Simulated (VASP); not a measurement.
# Zn7CdSi8P16 (P1) in VASP: single point with HSE06

Aim: the single point of Zn7CdSi8P16 with HSE06.

All numbers are computed with VASP 6.6.1; they aren't measurements. Logs are shortened: lines on timing, memory, paths and dates and some standing lists are left out, and cuts for length are marked.

### 1 The cell of the first run

The typed cell holds 64 atoms: a = 10.773 Å, b = 10.777 Å, c = 10.462 Å, α = 90.00°, β = 90.00°, γ = 90.00°.

### 2 Single point, HSE06

POSCAR reads:

```
Zn7CdSi8P16
1.0
   10.7725330000     -0.0000530000     -0.0000160000
   -0.0000530000     10.7769640000     -0.0000160000
   -0.0000150000     -0.0000150000     10.4618210000
Zn Cd Si P
14 2 16 32
Direct
    0.9996880000      0.0002610000      0.9995620000
    0.9992660000      0.4997220000      0.0002610000
    0.4975540000      0.9986500000      0.9988240000
    0.5001580000      0.5016730000      0.9986910000
    0.9985060000      0.2478010000      0.2486260000
    0.0001270000      0.7496470000      0.2500290000
    0.4999190000      0.7492010000      0.2499330000
    0.2515630000      0.9980010000      0.7518460000
    0.2486050000      0.5011490000      0.7526620000
    0.7497710000      0.9997690000      0.7509470000
    0.7504870000      0.4988350000      0.7508820000
    0.2496080000      0.7499780000      0.5007240000
    0.7513940000      0.2484650000      0.5022890000
    0.7492290000      0.7507800000      0.5008220000
    0.5028780000      0.2522100000      0.2503610000
    0.2490260000      0.2535860000      0.5032740000
    0.9978850000      0.9977250000      0.4998880000
    0.9980960000      0.5029030000      0.4990270000
    0.5020510000      0.9956230000      0.5002380000
    0.5035250000      0.5054510000      0.5019080000
    0.2478100000      0.9956890000      0.2483720000
    0.2472740000      0.5047650000      0.2474950000
    0.7526300000      0.9977240000      0.2485860000
    0.7526730000      0.5033920000      0.2499620000
    0.2482810000      0.2502570000      0.9982130000
    0.2500410000      0.7504420000      0.9983100000
    0.7521170000      0.2498960000      0.9995060000
    0.7504970000      0.7501460000      0.9993100000
    0.9983540000      0.2499440000      0.7497650000
    0.9999050000      0.7502420000      0.7494540000
    0.5026650000      0.2505980000      0.7511330000
    0.5006530000      0.7504720000      0.7508310000
    0.1326510000      0.1242720000      0.1247120000
    0.1308190000      0.6277590000      0.1226650000
    0.6389630000      0.1172460000      0.1174190000
    0.6327670000      0.6250400000      0.1242510000
    0.1104420000      0.1169890000      0.6315270000
    0.1170890000      0.6245060000      0.6249880000
    0.6169220000      0.1237340000      0.6243080000
    0.6197150000      0.6273590000      0.6272900000
    0.3599500000      0.3814710000      0.1184010000
    0.3666790000      0.8729210000      0.1238360000
    0.8671560000      0.3745440000      0.1253490000
    0.8693240000      0.8728860000      0.1240050000
    0.3735700000      0.1037240000      0.3748960000
    0.3743460000      0.6176200000      0.3749420000
    0.8742960000      0.1163960000      0.3747430000
    0.8743870000      0.6213640000      0.3752290000
    0.1170500000      0.3895540000      0.3669530000
    0.1231120000      0.8803750000      0.3752180000
    0.6336620000      0.3909390000      0.3830050000
    0.6265620000      0.8806810000      0.3734490000
    0.1228360000      0.3666020000      0.8736840000
    0.1243610000      0.8672460000      0.8745600000
    0.6257250000      0.3668430000      0.8767820000
    0.6243250000      0.8674500000      0.8752580000
    0.3910800000      0.3838540000      0.6327040000
    0.3832320000      0.8734480000      0.6256660000
    0.8828200000      0.3751510000      0.6242460000
    0.8805810000      0.8737280000      0.6252580000
    0.3748530000      0.1335370000      0.8742940000
    0.3748770000      0.6332880000      0.8745020000
    0.8748470000      0.1331170000      0.8746000000
    0.8750130000      0.6322780000      0.8744770000
```

INCAR.step1 reads:

```
ALGO = Normal
EDIFF = 1E-5
ENCUT = 400
GGA = PE
GGA_COMPAT = False
ISIF = 2
ISMEAR = -1
ISYM = -1
KPAR = 1
LASPH = True
LCHARG = False
LREAL = Auto
LWAVE = True
NBANDS = 246
NELM = 120
PREC = Accurate
SIGMA = 0.05
```

INCAR.step2 reads:

```
ALGO = Normal
EDIFF = 1E-6
ENCUT = 400
GGA = PE
GGA_COMPAT = False
HFSCREEN = 0.2079
ISIF = 2
ISMEAR = -1
ISTART = 1
ISYM = -1
KPAR = 1
LASPH = True
LCHARG = False
LHFCALC = True
LREAL = Auto
LWAVE = False
NBANDS = 246
NELM = 120
PREC = Accurate
PRECFOCK = Fast
SIGMA = 0.05
```

KPOINTS reads:

```
explicit points
1
Reciprocal
  0.25000000   0.25000000   0.25000000 1
```

Potentials or basis: VASP PAW PBE potentials, release 64 (Zn, Cd, Si, P).

Command:

```bash
$ cat potpaw_PBE.64/Zn/POTCAR potpaw_PBE.64/Cd/POTCAR potpaw_PBE.64/Si/POTCAR potpaw_PBE.64/P/POTCAR > POTCAR
$ cp INCAR.step1 INCAR
$ mpirun -np 4 vasp_std > vasp.out
$ cp INCAR.step2 INCAR
$ mpirun -np 4 vasp_std > vasp.out
```

OUTCAR:

```text
EDIFF = 1E-6
   ENCUT = 400
   GGA = PE
   HFSCREEN = 0.2079
   ISIF = 2
   ISMEAR = -1
   ISTART = 1
   ISYM = -1
   LASPH = True
   LHFCALC = True
   LREAL = Auto
   NELM = 120
   PREC = Accurate
   PRECFOCK = Fast

 ion  position               nearest neighbor table
   1  1.000  0.000  1.000-  44 2.36  33 2.36  63 2.36  54 2.36
   2  0.999  0.500  0.000-  34 2.36  43 2.36  64 2.36  53 2.36
   3  0.498  0.999  0.999-  35 2.34  42 2.35  56 2.35  61 2.36
   4  0.500  0.502  0.999-  62 2.35  41 2.35  36 2.35  55 2.36
   5  0.999  0.248  0.249-  49 2.34  43 2.35  47 2.35  33 2.35
   6  0.000  0.750  0.250-  50 2.34  48 2.34  34 2.34  44 2.34
[... 56 lines left out ...]
  63  0.875  0.133  0.875-  27 2.24  29 2.25  10 2.36   1 2.36
  64  0.875  0.632  0.874-  28 2.26  30 2.27  11 2.35   2 2.36

IMPORTANT INFORMATION: All symmetrisations will be switched off!
NOSYMM: (Re-)initialisation of all symmetry stuff for point group C_1.

----------------------------------------------------------------------------------------

                                     Primitive cell

  volume of cell :    1214.5672

  direct lattice vectors                    reciprocal lattice vectors
    10.772533000 -0.000053000 -0.000016000     0.092828678  0.000000457  0.000000133
    -0.000053000 10.776964000 -0.000016000     0.000000457  0.092790511  0.000000133
    -0.000015000 -0.000015000 10.461821000     0.000000142  0.000000142  0.095585654

  length of vectors
    10.772533000 10.776964000 10.461821000     0.092828678  0.092790511  0.095585654

  position of ions in fractional coordinates (direct lattice)
     0.999688000  0.000261000  0.999562000
     0.999266000  0.499722000  0.000261000
     0.497554000  0.998650000  0.998824000
     0.500158000  0.501673000  0.998691000
     0.998506000  0.247801000  0.248626000
     0.000127000  0.749647000  0.250029000
[... 56 lines left out ...]
     0.874847000  0.133117000  0.874600000
     0.875013000  0.632278000  0.874477000

  ion indices of the primitive-cell ions
   primitive index   ion index
                 1           1
                 2           2
                 3           3
                 4           4
                 5           5
                 6           6
[... 56 lines left out ...]
                63          63
                64          64

----------------------------------------------------------------------------------------

 KPOINTS: explicit points

Read explicit list of k-points.
[... 36 lines left out ...]
   NUPDOWN=      -1.0000    fix difference up-down
   EMIN   =  10.00;   EMAX   =-10.00  energy-range for DOS
   EFERMI =   0.00;   METHOD = LEGACY
   ISMEAR =    -1;   SIGMA  =   0.05  broadening in eV -4-tet -1-fermi 0-gaus
   EFERMI_NEDOS =   21; number of points for ismear=-14 and -15
   IALGO  =     38    algorithm
   IMIX   =      1    mixing-type and parameters
     AMIX     =   0.40;   BMIX     =  1.00
     AMIX_MAG =   1.60;   BMIX_MAG =  1.00
  volume/ion in A,a.u.               =      18.98       128.07
  Fermi-wavevector in a.u.,A,eV,Ry     =   1.145422  2.164533 17.850721  1.311991
  Thomas-Fermi vector in A             =   2.282110
   LORBIT       =      0    0 simple, 1 ext, 2 COOP (PROOUT), +10 PAW based schemes
   GGA     = PE    functional components
   LHFCALC =     T    Hartree Fock is set to
   PRECFOCK=fast      Normal, Fast or Accurate (Low or Medium for compatibility)
   ENCUT4O =  -1.0   cutoff for four orbital integrals eV
   NKREDX  =     1    reduce k-point grid by
   NKREDY  =     1    reduce k-point grid by
   NKREDZ  =     1    reduce k-point grid by
   AEXX    =    0.2500 exact exchange contribution
   HFSCREEN=    0.2079 screening length (either q_TF or 0.3 A-1)
   HFSCREENC=   0.2079 screening length for correlation (either q_TF or 0.3 A-1)
   ENCUTFOCK=  -1.0 apply spherical cutoff to Coloumb kernel
   IVDW    =     0    specifies the selected vdW correction
   LEPSILON=     F    determine dielectric tensor
   LRPA    =     F    only Hartree local field effects (RPA)
 non-spin polarized calculation
  energy-cutoff  :      400.00
  volume of cell :     1214.57
 maximum number of plane-waves:     22066
 NGX is ok and might be reduce to    70

 number of electron     416.0000035 magnetization

 Free energy of the ion-electron system (eV)
  ---------------------------------------------------
  ext. energy  EPLUGINS =         0.00000000
  ---------------------------------------------------
  free energy    TOTEN  =      -349.23209375 eV

  energy without entropy =     -349.23209375  energy(sigma->0) =     -349.23209375

 E-fermi :   5.2460     XC(G=0):  -8.1609

 val. band max:        4.0022649895   @ k =   0.2500   0.2500   0.2500
 cond. band min:       6.6240704348   @ k =   0.2500   0.2500   0.2500
 fundamental gap:      2.6218054454
 Fermi energy:         5.2460404094

 k-point     1 :       0.2500    0.2500    0.2500
  band No.  band energies     occupation
      1     -10.0283      2.00000
      2      -9.6103      2.00000
      3      -9.5938      2.00000
      4      -9.4960      2.00000
      5      -9.2494      2.00000
      6      -9.2408      2.00000
[... 212 lines left out ...]
    219       7.5563      0.00000
    220       7.6303      0.00000
 [bands above 220 left out]

------------------------ aborting loop because EDIFF is reached ----------------------------------------

  FORCE on cell =-STRESS in cart. coord.  units (eV):
  Direction    XX          YY          ZZ          XY          YZ          ZX
  --------------------------------------------------------------------------------------
  -------------------------------------------------------------------------------------
  Total        9.5546353      9.5572656      7.5786056     -4.1044259     -4.2571933     -4.0804671
  in kB       12.6038477     12.6073174      9.9971990     -5.4142892     -5.6158100     -5.3826844
  external PRESSURE =      11.7361213 kB  Pullay stress =       0.0000000 kB

 VOLUME and BASIS-vectors are now :
 -----------------------------------------------------------------------------
  energy-cutoff  :      400.00
  volume of cell :     1214.57
      direct lattice vectors                 reciprocal lattice vectors
    10.772533000 -0.000053000 -0.000016000     0.092828678  0.000000457  0.000000133
    -0.000053000 10.776964000 -0.000016000     0.000000457  0.092790511  0.000000133
    -0.000015000 -0.000015000 10.461821000     0.000000142  0.000000142  0.095585654

 POSITION                                       TOTAL-FORCE (eV/Angst)
 -----------------------------------------------------------------------------------
     10.76916      0.00274     10.45722        -0.002311     -0.006837     -0.012590
     10.76460      5.38543      0.00271         0.000116     -0.007734     -0.005904
      5.35985     10.76237     10.44949        -0.002904     -0.002175     -0.006070
      5.38793      5.40647     10.44811         0.000632     -0.013337     -0.009384
     10.75642      2.67049      2.60106        -0.008670     -0.007710     -0.005302
      0.00132      8.07891      2.61575        -0.005783     -0.002280     -0.012152
[... 56 lines left out ...]
      9.42430      1.43454      9.14989         0.007401      0.368007      0.000538
      9.42606      6.81398      9.14860         0.007417      0.362712      0.005902
 -----------------------------------------------------------------------------------
    total drift:                               -0.002708      0.000167     -0.005962

  FREE ENERGIE OF THE ION-ELECTRON SYSTEM (eV)
  ---------------------------------------------------
  free  energy   TOTEN  =      -349.2320937511 eV

  energy  without entropy=     -349.2320937510  energy(sigma->0) =     -349.23209375
```

Run time: 15 min. Hardware: 4 MPI ranks of Intel Xeon Platinum 8259CL at 2.50GHz (Skylake/Cascade Lake), shared host; peak memory 0.75 GiB.

Results:

| Quantity | Value |
| --- | --- |
| Free energy | -349.2321 eV |
| Pressure | 1.2 GPa |
| Largest force | 0.369 eV/Å |
| Band gap on the k mesh | 2.62 eV |

Forces in eV/Å, atoms in the order of the input:
```
Zn  -0.002 -0.007 -0.013
Zn   0.000 -0.008 -0.006
Zn  -0.003 -0.002 -0.006
Zn   0.001 -0.013 -0.009
Zn  -0.009 -0.008 -0.005
Zn  -0.006 -0.002 -0.012
Zn  -0.007  0.002 -0.012
Zn  -0.004  0.002 -0.022
Zn  -0.013 -0.002 -0.009
Zn  -0.005  0.001 -0.006
Zn  -0.010 -0.004 -0.014
Zn   0.002 -0.006 -0.007
Zn  -0.003 -0.015 -0.013
Zn  -0.001 -0.010 -0.011
Cd  -0.019 -0.003 -0.010
Cd  -0.005 -0.002 -0.015
Si  -0.032 -0.018  0.006
Si  -0.023 -0.012 -0.019
Si  -0.049 -0.020 -0.020
Si  -0.011 -0.021  0.006
Si   0.000 -0.031  0.003
Si  -0.030 -0.039 -0.020
Si  -0.016 -0.028 -0.019
Si  -0.021 -0.023  0.007
Si  -0.032 -0.001 -0.008
Si  -0.035 -0.019 -0.003
Si  -0.032 -0.031 -0.014
Si  -0.025 -0.017 -0.006
Si  -0.019 -0.043  0.000
Si  -0.020 -0.029 -0.003
Si  -0.016 -0.015  0.001
Si  -0.014 -0.025 -0.008
P    0.358  0.002  0.004
P    0.368  0.010 -0.001
P    0.344  0.048  0.040
P    0.364  0.010  0.007
P   -0.316  0.056 -0.015
P   -0.343  0.024  0.009
P   -0.336  0.025  0.014
P   -0.353  0.032  0.013
P   -0.312  0.002  0.042
P   -0.348  0.021  0.013
P   -0.337  0.029  0.011
P   -0.342  0.024  0.013
P    0.038 -0.284  0.016
P    0.025 -0.326  0.015
P    0.024 -0.346  0.010
P    0.024 -0.345  0.008
P    0.043  0.344  0.041
P    0.010  0.362  0.004
P   -0.031  0.334 -0.033
P    0.010  0.356  0.005
P    0.027 -0.347  0.010
P    0.026 -0.345  0.015
P    0.035 -0.350  0.012
P    0.023 -0.345  0.013
P    0.328 -0.031 -0.036
P    0.369  0.004  0.005
P    0.360  0.007  0.010
P    0.368  0.010  0.005
P    0.010  0.366  0.004
P    0.008  0.368  0.008
P    0.007  0.368  0.001
P    0.007  0.363  0.006
```

Caveat: the PAW data sets were made with another functional, which shifts forces and pressure a little; a shifted mesh leaves out Γ, where band edges can lie.
